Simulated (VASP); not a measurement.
Input of a VASP 6.6.1 run:

INCAR

```
SYSTEM = LaIn
PREC     = Accurate       ! precision mode
ENCUT    = 600            ! plane-wave cutoff, eV
EDIFF    = 1E-8           ! SCF threshold, eV
ISMEAR   = -1             ! smearing method
SIGMA    = 0.1            ! smearing width, eV
LREAL    = .False.        ! projectors in reciprocal space
LASPH    = .True.         ! aspherical terms in the spheres
NELM     = 100            ! most SCF steps
ALGO     = Normal         ! electronic algorithm
ISIF     = 3              ! what is computed and relaxed
LWAVE    = .False.        ! write WAVECAR
LCHARG   = .False.        ! write CHGCAR
GGA      = PS             ! functional
IBRION   = 6              ! ionic algorithm
NFREE    = 2            
POTIM    = 0.015          ! step
NSW      = 1              ! ionic steps
```

Contents of KPOINTS:

```
Automatic mesh
0
Gamma
  12 12 12
  0 0 0
```

The input POSCAR:

```
LaIn
1.0
    3.6558018443      0.0000000000      0.0000000000
    0.0000000000      3.6558018443      0.0000000000
    0.0000000000      0.0000000000      3.6558018443
La In
1 1
Direct
    0.5000000000      0.5000000000      0.5000000000
    0.0000000000      0.0000000000      0.0000000000
```

Potentials or basis: VASP PAW PBE potentials, release 64 (La, In_d).

Command:

```bash
$ cat potpaw_PBE.64/La/POTCAR potpaw_PBE.64/In_d/POTCAR > POTCAR
$ mpirun -np 1 vasp_std > vasp.out
```

(1) Estimate the elastic constants C11, C12, C44.

(2) What does it give for the Voigt bulk modulus?

(3) What does it give for the highest phonon frequency at Γ?

Results:

(1) 114, 106, 65 GPa.

(2) 109 GPa.

(3) 149 cm⁻¹.

Pressure term: the cell is under a pressure of 15.0 GPa, the mean of the first three numbers on the first "in kB" line of OUTCAR. By the convention of its IBRION = 6 tables, VASP leaves the pressure out of the nine constants of the upper-left block (C11, C12, …, C33). The slopes of stress against strain, which give the moduli and decide stability, include it. So 15.0 GPa was added to those nine, and the others, such as C44, are unchanged. That makes C11 114 GPa in place of 99, and the Voigt bulk modulus 109 GPa in place of 94.

Caveat: the cell is under stress, which shifts elastic constants; the PAW data sets were made with another functional, which shifts forces and pressure a little.

The PBEsol elastic-constant run behind this (2 atoms in its input) needed 69 min of wall time on one MPI rank of Intel Xeon Platinum 8124M (Skylake/Cascade Lake). The host was shared with other jobs, which can slow a run.
